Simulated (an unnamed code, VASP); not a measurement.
## NiSO in VASP and in the unnamed code

```
Ni O S
1.0
     3.04822    0.00000    0.00000
    -1.52411    2.63983    0.00000
     0.00000    0.00000   28.72924
Ni O S
1 1 1
Cartesian
  0.0000 0.0000 9.1206
  0.0000 1.7599 10.0089
  1.5241 0.8799 7.8705
```

Alike in both runs: task single point; functional r2SCAN; k mesh 12 × 12 × 1; no spin polarisation.

|  | VASP | unnamed code |
| --- | --- | --- |
| version | VASP 6.6.1 | unnamed code |
| potentials or method | VASP PAW PBE potentials, release 64 (Ni, O, S) | plane waves, PAW |
| plane-wave cutoff (eV) | 520 | 500 |
| occupations | gaussian, width 0.01 eV | fixed |
| valence electrons in the cell | 22 | 30 |

```csv
,VASP,unnamed code,unnamed code less VASP
gap on the k mesh at the Fermi level (eV),0.52,0.55,+0.035
rms of the force components (eV/Å),0.016,0.002,-0.0139
```

VASP's potentials were made for PBE, not for r2SCAN. Atom by atom the forces differ by 0.015 eV/Å (rms over components). VASP's potentials hold 22 valence electrons a cell and the unnamed code's 30, so a difference there can come from the potentials and not from the codes.

Time and hardware:

- unnamed code: 11 s of wall time on 4 threads of an Intel Xeon Platinum 8259CL (Skylake/Cascade Lake), started by `dft run input.yaml --threads 4 --pin off --max-ram 5529MiB --backend cpu --events-out ev --progress --plain --runs-dir out`.

Each time is that of a single run on a host shared with other jobs, which can slow it. A time includes anything else that the run computed. The unnamed code was a development build. These times show the scale of the cost.
